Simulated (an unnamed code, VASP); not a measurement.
This is a calculation of TiNi for VASP 6.6.1.

Contents of INCAR:

```
SYSTEM = TiNi
  ALGO = Fast
  EDIFF = 1E-6
  ENCUT = 520
  GGA = PS
  ISIF = 2
  ISMEAR = -1
  ISPIN = 2
  LASPH = .True.
  LCHARG = .False.
  LMAXMIX = 4
  LORBIT = 11
  LREAL = .False.
  LWAVE = .False.
  MAGMOM = 1 1
  NBANDS = 22
  NELM = 150
  PREC = Accurate
  SIGMA = 0.05
```

KPOINTS

```
k-points
0
Gamma
  10 10 8
  0 0 0
```

Contents of POSCAR:

```
TiNi
1.0
    2.7539214287      0.0000000000      0.0000000000
    0.0000000000      2.7539214287      0.0000000000
    0.0000000000      0.0000000000      3.6051286382
Ni Ti
1 1
Direct
    0.0000000000      0.0000000000      0.0000000000
    0.5000000000      0.5000000000      0.5000000000
```

Potentials or basis: VASP PAW PBE potentials, release 64 (Ni, Ti_sv).

Run with:

```console
$ cat potpaw_PBE.64/Ni/POTCAR potpaw_PBE.64/Ti_sv/POTCAR > POTCAR
$ mpirun -np 1 vasp_std > vasp.out
```

Problem. Translate it to the unnamed code. Potentials there: all-electron LAPW, scalar-relativistic.

Solution. As run (the cutoff follows the program's own potentials):

The input input.yaml:

```yaml
crystal:
  lattice:
    - [2.7539214287, 0.0, 0.0]
    - [0.0, 2.7539214287, 0.0]
    - [0.0, 0.0, 3.6051286382]
  atoms:
    - { symbol: Ni, position: [0.0, 0.0, 0.0], spin: 1.0 }
    - { symbol: Ti, position: [0.5, 0.5, 0.5], spin: 1.0 }
kpoints:
  mp_grid: { grid: [10, 10, 8] }
scf:
  occupations: { method: fermi_dirac, width: 0.05 }
hamiltonian:
  xc: pbesol
  pseudopotentials: { kind: all_electron, lapw: { basis_error: 0.0005 } }
magnetization:
  spin_polarized: true
output:
  forces: true
  stress: true
  eigenvalues: true
```

Potentials or basis: all-electron LAPW, scalar-relativistic.

Run with:

```sh
$ dft run input.yaml --threads 2 --pin off --max-ram 6144MiB --backend cpu --events-out ev --progress --plain --runs-dir out
```

Both were run:

|  | VASP | unnamed code | unnamed code less VASP |
| --- | --- | --- | --- |
| gap on the k mesh at the Fermi level (eV) | none | none | - |
| pressure (GPa) | -9.0 | -9.0 | -0.04 |
| traceless stress, the component that is largest in VASP (GPa) | -2.06 | -1.95 | +0.111 |
| net moment per atom (μB) | 0.00 | 0.00 | -0.002 |

VASP's potentials were made for PBE, not for PBEsol. A gap of «none» marks a metal or a gap that the smearing closes. The unnamed code ran all-electron here, and VASP with PAW potentials.

Run times:

|  | VASP | unnamed code |
| --- | --- | --- |
| wall time | not given | 42 s |
| run on | 1 core | 2 threads |
| processor | Intel Xeon Platinum 8175M (Skylake/Cascade Lake) | Arm Neoverse V1 |
| launch command | `mpirun -np 1 vasp_std > vasp.out` | `dft run input.yaml --threads 2 --pin off --max-ram 6144MiB --backend cpu --events-out ev --progress --plain --runs-dir out` |

Each run was timed once on a host shared with other jobs, which can slow it. A time includes anything else that the run computed. The unnamed code was a development build.
